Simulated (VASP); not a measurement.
Au, 1 atom in the cell. Symmetry: Fm-3m, No. 225, cubic system. The conventional cell has a = 4.157 Å, b = 4.157 Å, c = 4.157 Å, α = 90.00°, β = 90.00°, γ = 90.00°. Within 3.9 Å of Au (site symmetry m-3m) lie 12 Au at 2.94 Å. 

- Program: VASP 6.6.1
- Task: electric field gradients
- Functional: PBE
- Potentials or basis: VASP PAW PBE potentials, release 64 (Au)
- Cutoff: 400 eV
- k mesh: 14 × 14 × 14
- Occupations: fermi-dirac, width 0.03 eV
- Spin: non-collinear spin, zero start, spin-orbit coupling
- Starting moments: [[0.0, 0.0, 0.0]] μB
- Dipole correction: no
- Further INCAR settings: ALGO = Normal; EDIFF = 1e-08; NBANDS = 22

Potentials or basis: VASP PAW PBE potentials, release 64 (Au).

Command:

```sh
$ cat potpaw_PBE.64/Au/POTCAR > POTCAR
$ mpirun -np 1 vasp_ncl > vasp.out
```

Hardware: 1 thread of Intel(R) Xeon(R) Processor (Emerald Rapids) (shared host).

Question: Estimate the wall time of this run.

Answer: It took 95 s on 1 thread of Intel(R) Xeon(R) Processor (Emerald Rapids), with other jobs on the host, peak memory 0.18 GiB. Counts: scf iterations 15, k points 104.
